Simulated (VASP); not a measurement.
# Al3Cu2 (P-3m1) in VASP: a series of runs

Al3Cu2 is run at these levels: r2SCAN; tasks: single point.

Program: VASP 6.6.1. These are calculated values, not measurements. Logs are shortened: lines on timing, memory, paths and dates and some standing lists are left out, and cuts for length are marked.

### Step 1. The cell of the first run

It takes space group P-3m1 (No. 164, trigonal). The conventional cell has a = 4.092 Å, b = 4.092 Å, c = 4.993 Å, α = 90.00°, β = 90.00°, γ = 120.00°. Within 3.3 Å of Al (site symmetry -3m) lie 6 Cu at 2.49 Å and 6 Al at 2.94 Å. Al (site symmetry 3m) has 5 Cu at 2.44 to 2.55 Å and 6 Al at 2.80 to 2.94 Å within 3.2 Å. Within 3.2 Å of Cu (site symmetry 3m) lie 8 Al at 2.44 to 2.55 Å and 3 Cu at 2.85 Å.

### Step 2. Single point, r2SCAN

POSCAR reads:

```
Al3Cu2
1.0
    4.0919516368      0.0000000000      0.0000000000
   -2.0459758184      3.5437340685      0.0000000000
    0.0000000000      0.0000000000      4.9927787000
Al Cu
3 2
Direct
    0.0000000000      0.0000000000      0.0000000000
    0.3333333333      0.6666666667      0.3499253500
    0.6666666667      0.3333333333      0.6500746500
    0.3333333333      0.6666666667      0.8395121300
    0.6666666667      0.3333333333      0.1604878700
```

INCAR.step1 reads:

```
SYSTEM = Al3Cu2
PREC     = Accurate       ! precision mode
ENCUT    = 520            ! plane-wave cutoff, eV
ISMEAR   = 1              ! smearing method
SIGMA    = 0.01           ! smearing width, eV
LREAL    = .FALSE.        ! projectors in reciprocal space
LASPH    = .TRUE.         ! aspherical terms in the spheres
NELM     = 100            ! most SCF steps
NBANDS   = 24             ! bands
GGA      = PE             ! functional
ALGO     = Normal         ! electronic algorithm
EDIFF    = 1E-4           ! SCF threshold, eV
LWAVE    = .TRUE.         ! write WAVECAR
LCHARG   = .FALSE.        ! write CHGCAR
```

INCAR.step2 reads:

```
SYSTEM = Al3Cu2
PREC     = Accurate       ! precision mode
ENCUT    = 520            ! plane-wave cutoff, eV
EDIFF    = 1E-6           ! SCF threshold, eV
ISMEAR   = 1              ! smearing method
SIGMA    = 0.01           ! smearing width, eV
LREAL    = .FALSE.        ! projectors in reciprocal space
LASPH    = .TRUE.         ! aspherical terms in the spheres
NELM     = 100            ! most SCF steps
ALGO     = Normal         ! electronic algorithm
ISIF     = 2              ! what is computed and relaxed
LWAVE    = .FALSE.        ! write WAVECAR
LCHARG   = .FALSE.        ! write CHGCAR
METAGGA  = R2SCAN         ! meta-GGA
LMIXTAU  = .TRUE.       
NBANDS   = 24             ! bands
ISTART   = 1
```

KPOINTS reads:

```
Automatic mesh
0
G
  12 12 8
  0 0 0
```

Potentials or basis: VASP PAW PBE potentials, release 64 (Al, Cu).

Run with:

```
$ cat potpaw_PBE.64/Al/POTCAR potpaw_PBE.64/Cu/POTCAR > POTCAR
$ cp INCAR.step1 INCAR
$ mpirun -np 1 vasp_std > vasp.out
$ cp INCAR.step2 INCAR
$ mpirun -np 1 vasp_std > vasp.out
```

OUTCAR:

```text
SYSTEM = Al3Cu2
   PREC = Accurate
   ENCUT = 520
   EDIFF = 1E-6
   ISMEAR = 1
   LREAL = .FALSE.
   LASPH = .TRUE.
   NELM = 100
   ISIF = 2
   METAGGA = R2SCAN
   ISTART = 1

 ion  position               nearest neighbor table
   1  0.000  0.000  0.000-   4 2.49   5 2.49   4 2.49   5 2.49   5 2.49   4 2.49   2 2.94   3 2.94
                             2 2.94   3 2.94   2 2.94   3 2.94
   2  0.333  0.667  0.350-   4 2.44   5 2.54   5 2.54   5 2.54   4 2.55   3 2.80   3 2.80   3 2.80
                             1 2.94   1 2.94   1 2.94
   3  0.667  0.333  0.650-   5 2.44   4 2.54   4 2.54   4 2.54   5 2.55   2 2.80   2 2.80   2 2.80
                             1 2.94   1 2.94   1 2.94
   4  0.333  0.667  0.840-   2 2.44   1 2.49   1 2.49   1 2.49   3 2.54   3 2.54   3 2.54   2 2.55

   5  0.667  0.333  0.160-   3 2.44   1 2.49   1 2.49   1 2.49   2 2.54   2 2.54   2 2.54   3 2.55

  LATTYP: Found a hexagonal cell.
 ALAT       =     4.0919516368
 C/A-ratio  =     1.2201460680

  Lattice vectors:

 A1 = (   4.0919516368,   0.0000000000,   0.0000000000)
 A2 = (  -2.0459758184,   3.5437340685,   0.0000000000)
 A3 = (   0.0000000000,   0.0000000000,   4.9927787000)

Analysis of symmetry for initial positions (statically):
=====================================================================
 Subroutine PRICEL returns:
 Original cell was already a primitive cell.

 Routine SETGRP: Setting up the symmetry group for a
 hexagonal supercell.

 Subroutine GETGRP returns: Found 12 space group operations
 (whereof 12 operations were pure point group operations)
 out of a pool of 24 trial point group operations.

The static configuration has the point symmetry D_3d.

Analysis of symmetry for dynamics (positions and initial velocities):
=====================================================================
 Subroutine PRICEL returns:
 Original cell was already a primitive cell.

 Routine SETGRP: Setting up the symmetry group for a
 hexagonal supercell.

 Subroutine GETGRP returns: Found 12 space group operations
 (whereof 12 operations were pure point group operations)
 out of a pool of 24 trial point group operations.

The dynamic configuration has the point symmetry D_3d.

 Subroutine INISYM returns: Found 12 space group operations
 (whereof 12 operations are pure point group operations),
 and found     1 'primitive' translations

----------------------------------------------------------------------------------------

                                     Primitive cell

  volume of cell :      72.3992

  direct lattice vectors                    reciprocal lattice vectors
     4.091951637  0.000000000  0.000000000     0.244382165  0.141094109  0.000000000
    -2.045975818  3.543734069  0.000000000     0.000000000  0.282188217  0.000000000
     0.000000000  0.000000000  4.992778700     0.000000000  0.000000000  0.200289270

  length of vectors
     4.091951637  4.091951637  4.992778700     0.282188217  0.282188217  0.200289270

  position of ions in fractional coordinates (direct lattice)
     0.000000000  0.000000000  0.000000000
     0.333333333  0.666666667  0.349925350
     0.666666667  0.333333333  0.650074650
     0.333333333  0.666666667  0.839512130
     0.666666667  0.333333333  0.160487870

  ion indices of the primitive-cell ions
   primitive index   ion index
                 1           1
                 2           2
                 3           3
                 4           4
                 5           5

----------------------------------------------------------------------------------------

 KPOINTS: Automatic mesh

Automatic generation of k-mesh.
 Grid dimensions read from file:
 generate k-points for:   12   12    8

 Generating k-lattice:

  Cartesian coordinates                     Fractional coordinates (reciprocal lattice)
     0.020365180  0.011757842  0.000000000     0.083333333  0.000000000  0.000000000
     0.000000000  0.023515685  0.000000000     0.000000000  0.083333333  0.000000000
     0.000000000  0.000000000  0.025036159     0.000000000  0.000000000  0.125000000

  Length of vectors
     0.023515685  0.023515685  0.025036159

  Shift w.r.t. Gamma in fractional coordinates (k-lattice)
     0.000000000  0.000000000  0.000000000

 Subroutine IBZKPT returns following result:
 ===========================================

 Found    131 irreducible k-points:

 Following reciprocal coordinates:
            Coordinates               Weight
  0.000000  0.000000  0.000000      1.000000
  0.083333  0.000000  0.000000      6.000000
  0.166667  0.000000  0.000000      6.000000
  0.250000  0.000000  0.000000      6.000000
  0.333333  0.000000  0.000000      6.000000
  0.416667  0.000000  0.000000      6.000000
[... 16 lines left out ...]
  0.166667  0.000000  0.125000      6.000000
  0.000000  0.166667  0.125000      6.000000
 [... further k-points ...]
   k-points           NKPTS =    131   k-points in BZ     NKDIM =    131   number of bands    NBANDS=     24
   number of dos      NEDOS =    301   number of ions     NIONS =      5
   total plane-waves  NPLWV =  36000
   dimension x,y,z NGX =    30 NGY =   30 NGZ =   40
   dimension x,y,z NGXF=    60 NGYF=   60 NGZF=   80
   ions per type =               3   2
   NGX,Y,Z   is equivalent  to a cutoff of  12.19, 12.19, 13.32 a.u.
   NGXF,Y,Z  is equivalent  to a cutoff of  24.38, 24.38, 26.64 a.u.
 SYSTEM =  Al3Cu2
   PREC   = accura    normal or accurate (medium, high low for compatibility)
   ISTART =      1    job   : 0-new  1-cont  2-samecut
   ICHARG =      0    charge: 1-file 2-atom 10-const
   ISPIN  =      1    spin polarized calculation?
   LNONCOLLINEAR =      F non collinear calculations
   LSORBIT =      F    spin-orbit coupling
   LASPH  =      T    aspherical Exc in radial PAW
   ENCUT  =  520.0 eV  38.22 Ry    6.18 a.u.   7.61  7.61  9.28*2*pi/ulx,y,z
   NELM   =    100;   NELMIN=  2; NELMDL=  0     # of ELM steps
   EDIFF  = 0.1E-05   stopping-criterion for ELM
   LREAL  =      F    real-space projection
   EDIFFG = 0.1E-04   stopping-criterion for IOM
   NSW    =      0    number of steps for IOM
   IBRION =     -1    ionic relax: 0-MD 1-quasi-New 2-CG
   NFREE  =      0    steps in history (QN), initial steepest desc. (CG)
   ISIF   =      2    stress and relaxation
   ISYM   =      2    0-nonsym 1-usesym 2-fastsym
   POTIM  = 0.5000    time-step for ionic-motion
   TEBEG  =    0.0;   TEEND  =   0.0 temperature during run
   PSTRESS=    0.0 pullay stress
   NELECT =      31.0000    total number of electrons
   NUPDOWN=      -1.0000    fix difference up-down
   EMIN   =  10.00;   EMAX   =-10.00  energy-range for DOS
   EFERMI =   0.00;   METHOD = LEGACY
   ISMEAR =     1;   SIGMA  =   0.01  broadening in eV -4-tet -1-fermi 0-gaus
   EFERMI_NEDOS =   21; number of points for ismear=-14 and -15
   IALGO  =     38    algorithm
   IMIX   =      4    mixing-type and parameters
     AMIX     =   0.40;   BMIX     =  1.00
     AMIX_MAG =   1.60;   BMIX_MAG =  1.00
  volume/ion in A,a.u.               =      14.48        97.71
  Fermi-wavevector in a.u.,A,eV,Ry     =   1.233912  2.331755 20.715388  1.522538
  Thomas-Fermi vector in A             =   2.368623
   LORBIT       =      0    0 simple, 1 ext, 2 COOP (PROOUT), +10 PAW based schemes
   METAGGA = R2SCAN    functional components
   LHFCALC =     F    Hartree Fock is set to
   AEXX    =    0.0000 exact exchange contribution
   IVDW    =     0    specifies the selected vdW correction
   LEPSILON=     F    determine dielectric tensor
   LRPA    =     F    only Hartree local field effects (RPA)
 non-spin polarized calculation
 Methfessel and Paxton  Order N= 1 SIGMA  =   0.01
  energy-cutoff  :      520.00
  volume of cell :       72.40
 maximum number of plane-waves:      2010
   NGX = 15   NGY = 15   NGZ = 19

 number of electron      30.9999996 magnetization

 Free energy of the ion-electron system (eV)
  ---------------------------------------------------
  ext. energy  EPLUGINS =         0.00000000
  ---------------------------------------------------
  free energy    TOTEN  =       -42.81372081 eV

  energy without entropy =      -42.81368401  energy(sigma->0) =      -42.81370855

 E-fermi :   8.3473     XC(G=0): -11.7656

 val. band max:        8.3460447997   @ k =   0.3333   0.0833   0.0000
 cond. band min:       8.3588863676   @ k =   0.2500   0.2500   0.0000
 fundamental gap:      0.0128415679
 Fermi energy:         8.3473180844

 k-point     1 :       0.0000    0.0000    0.0000
  band No.  band energies     occupation
      1      -3.5154      2.00000
      2       1.6089      2.00000
      3       2.1823      2.00000
      4       2.7808      2.00000
      5       2.7809      2.00000
      6       3.1458      2.00000
[... 16 lines left out ...]
     23      14.5240      0.00000
     24      14.5240      0.00000

 k-point     2 :       0.0833    0.0000    0.0000
  band No.  band energies     occupation
      1      -3.4281      2.00000
      2       1.6567      2.00000
      3       2.1828      2.00000
      4       2.7935      2.00000
      5       2.8074      2.00000
      6       3.1276      2.00000
[... 16 lines left out ...]
     23      14.2726      0.00000
     24      14.3497      0.00000

 k-point     3 :       0.1667    0.0000    0.0000
  band No.  band energies     occupation
      1      -3.1673      2.00000
      2       1.7833      2.00000
      3       2.1579      2.00000
      4       2.8213      2.00000
      5       2.8842      2.00000
      6       3.0782      2.00000
[... 16 lines left out ...]
     23      13.9184      0.00000
     24      14.4127      0.00000
[... 514 lines left out ...]
 k-point    23 :       0.1667    0.0000    0.1250
  band No.  band energies     occupation
      1      -3.0741      2.00000
      2       1.2392      2.00000
      3       2.3429      2.00000
      4       2.7555      2.00000
      5       2.8690      2.00000
      6       3.1261      2.00000
[... 16 lines left out ...]
     23      14.3682      0.00000
     24      14.8492      0.00000

 k-point    24 :       0.0000    0.1667    0.1250
  band No.  band energies     occupation
      1      -3.0738      2.00000
      2       1.2292      2.00000
      3       2.3149      2.00000
      4       2.8206      2.00000
      5       2.8685      2.00000
      6       3.0710      2.00000
[... 16 lines left out ...]
     23      14.3596      0.00000
     24      14.6948      0.00000

 [... further k-points ...]
[... 5 lines left out ...]
  --------------------------------------------------------------------------------------
  -------------------------------------------------------------------------------------
  Total        0.2531899      0.2531899     -0.0130096      0.0000000      0.0000000      0.0000000
  in kB        5.6030300      5.6030300     -0.2878989      0.0000000      0.0000000      0.0000000
  external PRESSURE =       3.6393870 kB  Pullay stress =       0.0000000 kB

 VOLUME and BASIS-vectors are now :
 -----------------------------------------------------------------------------
  energy-cutoff  :      520.00
  volume of cell :       72.40
      direct lattice vectors                 reciprocal lattice vectors
     4.091951637  0.000000000  0.000000000     0.244382165  0.141094109  0.000000000
    -2.045975818  3.543734069  0.000000000     0.000000000  0.282188217  0.000000000
     0.000000000  0.000000000  4.992778700     0.000000000  0.000000000  0.200289270

 POSITION                                       TOTAL-FORCE (eV/Angst)
 -----------------------------------------------------------------------------------
      0.00000      0.00000      0.00000         0.000000      0.000000      0.000000
     -0.00000      2.36249      1.74710         0.000000      0.000000      0.007996
      2.04598      1.18124      3.24568        -0.000000      0.000000     -0.007996
     -0.00000      2.36249      4.19150        -0.000000      0.000000      0.019698
      2.04598      1.18124      0.80128         0.000000     -0.000000     -0.019698
 -----------------------------------------------------------------------------------
    total drift:                               -0.000000      0.000000      0.000000

  FREE ENERGIE OF THE ION-ELECTRON SYSTEM (eV)
  ---------------------------------------------------
  free  energy   TOTEN  =       -42.8137208149 eV

  energy  without entropy=      -42.8136840101  energy(sigma->0) =      -42.81370855
```

It took 7.3 min on 1 thread of Intel Xeon 6975P-C (Granite Rapids), shared host; peak memory 0.33 GiB.

What came out:

* Free energy: -42.8137 eV
* Pressure: 0.4 GPa
* Largest force: 0.020 eV/Å
* Band gap on the k mesh: zero (an odd number of electrons rules out a gap without spin polarisation)

Forces in eV/Å, atoms in the order of the input:
```
Al   0.000  0.000  0.000
Al   0.000  0.000  0.008
Al   0.000  0.000 -0.008
Cu   0.000  0.000  0.020
Cu   0.000  0.000 -0.020
```

Stress tensor (GPa, compression positive):
```
 0.56  0.00  0.00
 0.00  0.56  0.00
 0.00  0.00 -0.03
```

Levels at points of the mesh, in eV from the Fermi level:
```csv
k point,band 13,band 14,band 15,band 16,band 17,band 18
"(0.00, 0.00, 0.00)",-3.80,-0.22,-0.22,1.40,1.40,2.92
"(0.50, 0.00, 0.00)",-3.26,-3.21,-2.73,-0.79,0.07,0.53
"(0.00, 0.00, 0.50)",1.24,1.24,1.36,1.36,1.85,2.54
"(0.50, 0.00, 0.50)",-4.29,-3.67,-1.90,-0.20,0.91,1.12
```

Caveat: the PAW data sets were made with another functional, which shifts forces and pressure a little.

[end of part 1 of 2]

The gap in the log of VASP goes by the Fermi energy; the results here count the filled bands.